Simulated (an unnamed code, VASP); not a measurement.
ZrB: VASP beside the unnamed code

File INCAR:

```
SYSTEM = ZrB
PREC = Accurate
ENCUT = 600
EDIFF = 1E-6
ISMEAR = -1
SIGMA = 0.05
LREAL = .FALSE.
LASPH = .TRUE.
NELM = 150
ALGO = Normal
ISIF = 3
LWAVE = .FALSE.
LCHARG = .FALSE.
LMAXMIX = 4
LDAU = .TRUE.
LDAUTYPE = 2
LDAUL = 2 -1
LDAUU = 8 0
LDAUJ = 0 0
LDAUPRINT = 1
IBRION = 2
NSW = 60
EDIFFG = -0.01
```

File KPOINTS:

```
regular mesh
0
G
  10 10 10
  0 0 0
```

POSCAR

```
ZrB
1.0
    0.0000000000      2.3250000000      2.3250000000
    2.3250000000      0.0000000000      2.3250000000
    2.3250000000      2.3250000000      0.0000000000
Zr B
1 1
Direct
    0.0000000000      0.0000000000      0.0000000000
    0.5000000000      0.5000000000      0.5000000000
```

The input input.yaml:

```yaml
crystal:
  lattice:
    - [0.0, 2.325, 2.325]
    - [2.325, 0.0, 2.325]
    - [2.325, 2.325, 0.0]
  atoms:
    - { symbol: Zr, position: [0.0, 0.0, 0.0] }
    - { symbol: B, position: [0.5, 0.5, 0.5] }
hamiltonian:
  xc: lda
  pseudopotentials: { kind: paw }
  hubbard: { sites: [{ species: Zr, l: d, u_eff: 8.0 }] }
kpoints:
  mp_grid: { grid: [10, 10, 10] }
scf:
  occupations: { method: fermi_dirac, width: 0.05 }
output:
  forces: true
  stress: true
  eigenvalues: true
  write_density: true
  write_potential: true
  elf: true
  volumetric_format: npy
relax:
  f_tol: 0.01
  max_steps: 40
  cell: { stress_tol: 0.05 }
```

Alike in both runs: task relaxation of cell and atoms; functional LDA; k mesh 10 × 10 × 10; occupations fermi-dirac, width 0.05 eV; no spin polarisation; Hubbard terms Zr d U = 8.0 eV.

|  | VASP | unnamed code |
| --- | --- | --- |
| version | VASP 6.6.1 | unnamed code |
| potentials or method | VASP PAW LDA potentials, release 64 (Zr_sv, B) | unnamed-code PAW |
| plane-wave cutoff (eV) | 600 | 420 |
| valence electrons in the cell | 15 | 15 |

```tsv
	VASP	unnamed code	unnamed code less VASP
gap on the k mesh at the Fermi level, each at its own relaxed structure (eV)	none	none	-
relaxed volume (Å³/atom)	15.64	15.48	-0.155
relaxed cell length with the largest relative difference (Å)	3.536	3.525	-0.0117
```

LDA's correlation is that of Perdew and Zunger in VASP and of Perdew and Wang (1992) in the unnamed code. The programs project onto different local orbitals, so the same U acts differently, and such runs can settle in different states. A gap of «none» marks a metal or a gap that the smearing closes.

Noted on VASP's run: the volume moved by over 15 %. Noted on the unnamed code's run: the volume moved by over 15 %; the plane-wave basis is chosen anew once the cell has moved, so the energies of steps on either side of that aren't comparable.

Time and hardware:

- unnamed code: 6.3 s of wall time on 2 threads of an Arm Neoverse V2, started by `dft run input.yaml --threads 2 --pin off --max-ram 5632MiB --backend cpu --events-out ev --progress --plain --runs-dir out`.

Each time is that of a single run on a host shared with other jobs, which can slow it. The unnamed code's time covers its whole relaxation, of 8 steps. The unnamed code was a development build.
